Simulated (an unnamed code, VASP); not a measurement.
# Two plane-wave programs on Ga2P

```
Ga P
1.0
     4.03629    0.00000    0.00000
    -2.01814    3.49553    0.00000
     0.00000    0.00000    4.30445
Ga P
2 1
Direct
  0.66667 0.33333 0.50000
  0.33333 0.66667 0.50000
  0.00000 0.00000 0.00000
```

Change from the starting cell: species swapped into the EuGa2 type (P6/mmm, No. 191).

Alike in both runs: task single point; functional PBE; k mesh 6 × 6 × 4; occupations gaussian, width 0.1 eV; no spin polarisation.

|  | VASP | unnamed code |
| --- | --- | --- |
| version | VASP 6.6.1 | unnamed code |
| potentials or method | VASP PAW PBE potentials, release 64 (Ga_d, P) | scalar-relativistic, plane waves, PAW |
| plane-wave cutoff (eV) | 520 | 420 |
| valence electrons in the cell | 31 | 31 |

```csv
,VASP,unnamed code,unnamed code less VASP
gap on the k mesh at the Fermi level (eV),none,none,-
pressure (GPa),2.2,2.1,-0.10
"traceless stress, the component that is largest in VASP (GPa)",-14.18,-14.09,+0.096
```

A gap of «none» marks a metal or a gap that the smearing closes. The functional is the same, so the differences come from potentials, cutoffs and numerics.

The k mesh is coarse, so the values compare programs but aren't converged.

Time and hardware:

- unnamed code: 1.5 s of wall time on 1 thread of an Arm Neoverse V2, started by `dft run input.yaml --threads 1 --pin off --max-ram 2560MiB --backend cpu --events-out ev --progress --plain --runs-dir out`.

Each time is that of a single run on a shared host, so it is rough. A run may also have computed things that aren't shown. The unnamed code was a development build.
